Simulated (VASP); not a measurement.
Here is a VASP 6.6.1 calculation.

The input INCAR:

```
ALGO     = Normal         # electronic algorithm
EDIFF    = 1E-6           # SCF threshold, eV
EDIFFG   = -0.01          # ionic threshold
ENCUT    = 600            # plane-wave cutoff, eV
GGA      = PE             # functional
IBRION   = 2              # ionic algorithm
ISIF     = 3              # what is computed and relaxed
ISMEAR   = 0              # smearing method
LASPH    = True           # aspherical terms in the spheres
LCHARG   = False          # write CHGCAR
LREAL    = False          # projectors in reciprocal space
LWAVE    = False          # write WAVECAR
NELM     = 100            # most SCF steps
NSW      = 100            # ionic steps
PREC     = Accurate       # precision mode
SIGMA    = 0.1            # smearing width, eV
```

File KPOINTS:

```
k-points
0
Gamma
  6 6 6
```

The input POSCAR:

```
Be3Te4
1.0
    5.5548695710      0.0000000000      0.0000000000
    0.0000000000      5.5548695710      0.0000000000
    0.0000000000      0.0000000000      5.5548695710
Be Te
3 4
Direct
    0.5000000000      0.0000000000      0.5000000000
    0.0000000000      0.5000000000      0.5000000000
    0.5000000000      0.5000000000      0.0000000000
    0.7540466869      0.2459533131      0.7540466869
    0.7540466869      0.7540466869      0.2459533131
    0.2459533131      0.7540466869      0.7540466869
    0.2459533131      0.2459533131      0.2459533131
```

Potentials or basis: VASP PAW PBE potentials, release 64 (Be, Te).

Launch:

```sh
$ cat potpaw_PBE.64/Be/POTCAR potpaw_PBE.64/Te/POTCAR > POTCAR
$ mpirun -np 1 vasp_std > vasp.out
```

Question: Estimate the relaxed cell.

Answer: a = 5.575 Å, b = 5.575 Å, c = 5.575 Å, α = 90.00°, β = 90.00°, γ = 90.00°.

Question: What does it give for the space group after relaxing (to 0.1 Å)?

Answer: P-43m (No. 215).

Question: What does it give for the relaxed volume?

Answer: 24.75 Å³/atom.

Question: What does it give for the band gap on the k mesh?

Answer: Zero (bands 15 and 16 overlap by 1.18 eV).

The path:
| step | energy change (eV) | largest force (eV/Å) | pressure (GPa) | volume (Å³) |
| --- | --- | --- | --- | --- |
| 1 | 0.0000 | 0.0154 | 0.47 | 171.40 |
| 2 | -0.0022 | 0.0293 | -0.05 | 173.18 |
| 3 | -0.0022 | 0.0238 | 0.01 | 172.96 |
| 4 | -0.0022 | 0.0245 | 0.00 | 172.99 |
| 5 | -0.0023 | 0.0196 | 0.00 | 173.05 |
| 6 | -0.0025 | 0.0047 | -0.01 | 173.25 |

Caveat: the cell differs from its parent crystal (atoms taken out); spin-orbit coupling is left out, which moves the levels of the heavy elements.

Time and hardware: the PBE cell relaxation behind this (7 atoms in its input) took 5 min of wall time on one MPI rank of Intel Xeon Platinum 8259CL (Skylake/Cascade Lake). The host was shared with other jobs.
